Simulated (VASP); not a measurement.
# MoS2: single point with PBE0

MoS2, a slab with vacuum:

```
Mo S
1.0
     3.18402    0.00000    0.00000
    -1.59201    2.75744    0.00000
     0.00000    0.00000   28.38732
Mo S
3 6
Direct
  0.33333 0.66667 0.22816
  0.33333 0.66667 0.77184
  0.66667 0.33333 0.00000
  0.66667 0.33333 0.17349
  0.66667 0.33333 0.71719
  0.33333 0.66667 0.94533
  0.66667 0.33333 0.28281
  0.66667 0.33333 0.82651
  0.33333 0.66667 0.05467
```

```yaml
Program: VASP 6.6.1
Task: single point
Functional: PBE0
Potentials_or_basis: VASP PAW PBE potentials, release 64 (Mo_sv, S)
Cutoff: 520 eV
k_mesh: 6 × 6 × 1
Occupations: gaussian, width 0.01 eV
Spin: no spin polarisation
Dipole_correction: no
Grid_for_exact_exchange_PRECFOCK: Fast
Further_INCAR_settings: ALGO = Normal; EDIFF = 1e-06; NBANDS = 49
Share_of_exact_exchange: 0.25
```

```json
{
 "Largest force": "0.356 eV/Å",
 "Band gap on the k mesh": "2.37 eV (least direct gap 2.78 eV)"
}
```

Forces in eV/Å, atoms in the order of the input:
```
Mo   0.000  0.000  0.004
Mo   0.000  0.000 -0.004
Mo   0.000  0.000  0.000
S    0.000  0.000  0.356
S    0.000  0.000  0.315
S    0.000  0.000  0.355
S    0.000  0.000 -0.315
S    0.000  0.000 -0.356
S    0.000  0.000 -0.355
```

Levels at points of the mesh, in eV from the valence-band top:
```tsv
k point	band 35	band 36	band 37	band 38	band 39	band 40	band 41	band 42	band 43	band 44
(0.00, 0.00, 0.00)	-2.18	-1.92	-0.70	-0.31	0.00	3.77	3.77	3.78	3.78	3.79
(0.50, 0.00, 0.00)	-1.69	-1.65	-1.28	-1.25	-1.23	3.16	3.16	3.18	3.69	3.75
```

Wall time 49 min on 4 MPI ranks on Intel(R) Xeon(R) Platinum 8259CL CPU @ 2.50GHz (Skylake/Cascade Lake), with other jobs on the host, peak memory 0.45 GiB a rank.

Caveat: there is no dipole correction, which matters where the two faces differ; the PAW data sets were made with another functional, which shifts forces and pressure a little.
